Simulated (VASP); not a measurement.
# Bi2Te3 (R-3m) in VASP: single point with PBEsol

Aim: the single point of Bi2Te3 with PBEsol.

All numbers are computed with VASP 6.6.1; they aren't measurements. Logs are shortened: lines on timing, memory, paths and dates and some standing lists are left out, and cuts for length are marked.

## Step 1: The cell of the first run

It takes space group R-3m (No. 166, trigonal). The conventional cell has a = 4.379 Å, b = 4.379 Å, c = 30.338 Å, α = 90.00°, β = 90.00°, γ = 120.00°. Bi (site symmetry 3m) has 6 Te at 3.06 to 3.23 Å within 4.0 Å. Within 4.6 Å of Te (site symmetry -3m) lie 6 Bi at 3.23 Å and 12 Te at 4.38 to 4.52 Å. Te (site symmetry 3m) has 3 Bi at 3.06 Å and 3 Te at 3.65 Å within 4.0 Å.

## Step 2: Single point, PBEsol

Contents of INCAR:

```
  PREC = Accurate
  ENCUT = 520
  EDIFF = 1E-6
  ISMEAR = 0
  SIGMA = 0.01
  LREAL = F
  LASPH = T
  NELM = 100
  ALGO = Normal
  ISIF = 2
  LWAVE = F
  LCHARG = T
  GGA = PS
  LELF = T
  LVHAR = T
  NBANDS = 32
```

Contents of KPOINTS:

```
regular mesh
0
Gamma
  9 9 9
```

Contents of POSCAR:

```
Bi2Te3
1.0
    2.1896993769      1.2642235230     10.1128007071
   -2.1896993769      1.2642235230     10.1128007071
    0.0000000000     -2.5284470511     10.1128007065
Bi Te
2 3
Direct
    0.3998342345      0.3998342345      0.3998342345
    0.6001657655      0.6001657655      0.6001657655
    0.0000000000      0.0000000000      0.0000000000
    0.2100099427      0.2100099427      0.2100099427
    0.7899900573      0.7899900573      0.7899900573
```

Potentials or basis: VASP PAW PBE potentials, release 64 (Bi_d, Te).

Command:

```bash
$ cat potpaw_PBE.64/Bi_d/POTCAR potpaw_PBE.64/Te/POTCAR > POTCAR
$ mpirun -np 1 vasp_std > vasp.out
```

OUTCAR:

```text
PREC = Accurate
   ENCUT = 520
   EDIFF = 1E-6
   ISMEAR = 0
   LREAL = F
   LASPH = T
   NELM = 100
   ISIF = 2
   GGA = PS

 ion  position               nearest neighbor table
   1  0.400  0.400  0.400-   5 3.06   5 3.06   5 3.06   3 3.23   3 3.23   3 3.23
   2  0.600  0.600  0.600-   4 3.06   4 3.06   4 3.06   3 3.23   3 3.23   3 3.23
   3  0.000  0.000  0.000-   2 3.23   1 3.23   2 3.23   2 3.23   1 3.23   1 3.23
   4  0.210  0.210  0.210-   2 3.06   2 3.06   2 3.06   5 3.65   5 3.65   5 3.65
   5  0.790  0.790  0.790-   1 3.06   1 3.06   1 3.06   4 3.65   4 3.65   4 3.65

  LATTYP: Found a trigonal (rhomboedric) cell.
 ALAT       =    10.4240962495
 COS(alpha) =     0.9117484870

  Lattice vectors:

 A1 = (   2.1896993769,   1.2642235230,  10.1128007071)
 A2 = (  -2.1896993769,   1.2642235230,  10.1128007071)
 A3 = (   0.0000000000,  -2.5284470511,  10.1128007065)

Analysis of symmetry for initial positions (statically):
=====================================================================
 Subroutine PRICEL returns:
 Original cell was already a primitive cell.

 Routine SETGRP: Setting up the symmetry group for a
 trigonal (rhombohedral) supercell.

 Subroutine GETGRP returns: Found 12 space group operations
 (whereof 12 operations were pure point group operations)
 out of a pool of 12 trial point group operations.

The static configuration has the point symmetry D_3d.

Analysis of symmetry for dynamics (positions and initial velocities):
=====================================================================
 Subroutine PRICEL returns:
 Original cell was already a primitive cell.

 Routine SETGRP: Setting up the symmetry group for a
 trigonal (rhombohedral) supercell.

 Subroutine GETGRP returns: Found 12 space group operations
 (whereof 12 operations were pure point group operations)
 out of a pool of 12 trial point group operations.

The dynamic configuration has the point symmetry D_3d.

 Subroutine INISYM returns: Found 12 space group operations
 (whereof 12 operations are pure point group operations),
 and found     1 'primitive' translations

----------------------------------------------------------------------------------------

                                     Primitive cell

  volume of cell :     167.9697

[... 93 lines left out ...]
   NELM   =    100;   NELMIN=  2; NELMDL= -5     # of ELM steps
   EDIFF  = 0.1E-05   stopping-criterion for ELM
   LREAL  =      F    real-space projection
   EDIFFG = 0.1E-04   stopping-criterion for IOM
   NSW    =      0    number of steps for IOM
   IBRION =     -1    ionic relax: 0-MD 1-quasi-New 2-CG
   NFREE  =      0    steps in history (QN), initial steepest desc. (CG)
   ISIF   =      2    stress and relaxation
   ISYM   =      2    0-nonsym 1-usesym 2-fastsym
   POTIM  = 0.5000    time-step for ionic-motion
   TEBEG  =    0.0;   TEEND  =   0.0 temperature during run
   PSTRESS=    0.0 pullay stress
   NELECT =      48.0000    total number of electrons
   NUPDOWN=      -1.0000    fix difference up-down
   EMIN   =  10.00;   EMAX   =-10.00  energy-range for DOS
   EFERMI =   0.00;   METHOD = LEGACY
   ISMEAR =     0;   SIGMA  =   0.01  broadening in eV -4-tet -1-fermi 0-gaus
   EFERMI_NEDOS =   21; number of points for ismear=-14 and -15
   IALGO  =     38    algorithm
   IMIX   =      4    mixing-type and parameters
     AMIX     =   0.40;   BMIX     =  1.00
     AMIX_MAG =   1.60;   BMIX_MAG =  1.00
  volume/ion in A,a.u.               =      33.59       226.70
  Fermi-wavevector in a.u.,A,eV,Ry     =   1.078313  2.037716 15.820299  1.162759
  Thomas-Fermi vector in A             =   2.214248
   LORBIT       =      0    0 simple, 1 ext, 2 COOP (PROOUT), +10 PAW based schemes
   GGA     = PS    functional components
   LHFCALC =     F    Hartree Fock is set to
   AEXX    =    0.0000 exact exchange contribution
   IVDW    =     0    specifies the selected vdW correction
   LEPSILON=     F    determine dielectric tensor
   LRPA    =     F    only Hartree local field effects (RPA)
 non-spin polarized calculation
 Gauss-broadening in eV      SIGMA  =   0.01
  energy-cutoff  :      520.00
  volume of cell :      167.97
 maximum number of plane-waves:      4546
 NGX is ok and might be reduce to    80
   NGX = 39   NGY = 39   NGZ = 39

 number of electron      48.0000006 magnetization

 Free energy of the ion-electron system (eV)
  ---------------------------------------------------
  ext. energy  EPLUGINS =         0.00000000
  ---------------------------------------------------
  free energy    TOTEN  =       -20.29717693 eV

  energy without entropy =      -20.29717693  energy(sigma->0) =      -20.29717693

 E-fermi :   6.2661     XC(G=0):  -9.5248

 val. band max:        6.1602860916   @ k =   0.0000   0.0000   0.0000
 cond. band min:       6.3686909231   @ k =   0.0000   0.0000   0.0000
 fundamental gap:      0.2084048315
 Fermi energy:         6.2660827453

 k-point     1 :       0.0000    0.0000    0.0000
  band No.  band energies     occupation
      1     -16.9542      2.00000
      2     -16.9542      2.00000
      3     -16.9526      2.00000
      4     -16.9526      2.00000
      5     -16.9450      2.00000
      6     -16.9436      2.00000
[... 829 lines left out ...]
     31      11.0524      0.00000
     32      11.7463      0.00000

 [... further k-points ...]

------------------------ aborting loop because EDIFF is reached ----------------------------------------

  FORCE on cell =-STRESS in cart. coord.  units (eV):
  Direction    XX          YY          ZZ          XY          YZ          ZX
  --------------------------------------------------------------------------------------
  -------------------------------------------------------------------------------------
  Total        0.0268544      0.0268544     -0.0201774      0.0000000      0.0000000      0.0000000
  in kB        0.2561505      0.2561505     -0.1924617      0.0000000      0.0000000      0.0000000
  external PRESSURE =       0.1066131 kB  Pullay stress =       0.0000000 kB

 VOLUME and BASIS-vectors are now :
 -----------------------------------------------------------------------------
  energy-cutoff  :      520.00
  volume of cell :      167.97
      direct lattice vectors                 reciprocal lattice vectors
     2.189699377  1.264223523 10.112800707     0.228341847  0.131833227  0.032961525
    -2.189699377  1.264223523 10.112800707    -0.228341847  0.131833227  0.032961525
     0.000000000 -2.528447051 10.112800706     0.000000000 -0.263666454  0.032961525

 POSITION                                       TOTAL-FORCE (eV/Angst)
 -----------------------------------------------------------------------------------
      0.00000     -0.00000     12.13033        -0.000000      0.000000     -0.010750
      0.00000     -0.00000     18.20807        -0.000000     -0.000000      0.010750
      0.00000      0.00000      0.00000         0.000000     -0.000000     -0.000000
      0.00000     -0.00000      6.37137        -0.000000      0.000000     -0.017570
      0.00000     -0.00000     23.96704        -0.000000     -0.000000      0.017570
 -----------------------------------------------------------------------------------
    total drift:                                0.000000     -0.000000      0.000000

  FREE ENERGIE OF THE ION-ELECTRON SYSTEM (eV)
  ---------------------------------------------------
  free  energy   TOTEN  =       -20.2971769341 eV

  energy  without entropy=      -20.2971769341  energy(sigma->0) =      -20.29717693
```

stdout:

```text
POSCAR found type information on POSCAR BiTe
 POSCAR found :  2 types and       5 ions
 scaLAPACK will be used
 -----------------------------------------------------------------------------
|                                                                             |
|                                                                             |
|     You enforced a specific xc type in the INCAR file but a different       |
|     I HOPE YOU KNOW WHAT YOU ARE DOING!                                     |
|                                                                             |
 -----------------------------------------------------------------------------

 LDA part: xc-table for (Slater+PW92), standard interpolation
 POSCAR, INCAR and KPOINTS ok, starting setup
 FFT: planning ... GRIDC
 FFT: planning ... GRID_SOFT
 FFT: planning ... GRID
 WAVECAR not read
 entering main loop
```

Wall time 39 min (1 thread of Intel Xeon Platinum 8488C (Sapphire Rapids), shared host); peak memory 1.1 GiB.

Results:

```
Free energy            : -20.2972 eV
Pressure               : 0.0 GPa
Largest force          : 0.018 eV/Å
Band gap on the k mesh : 0.21 eV
```

Forces on the atoms (eV/Å):
```
Bi   0.000  0.000 -0.011
Bi   0.000  0.000  0.011
Te   0.000  0.000  0.000
Te   0.000  0.000 -0.018
Te   0.000  0.000  0.018
```

Caveat: the PAW data sets were made with another functional, which shifts forces and pressure a little; spin-orbit coupling is left out, which moves the levels of the heavy elements. A k mesh can miss the band edges.
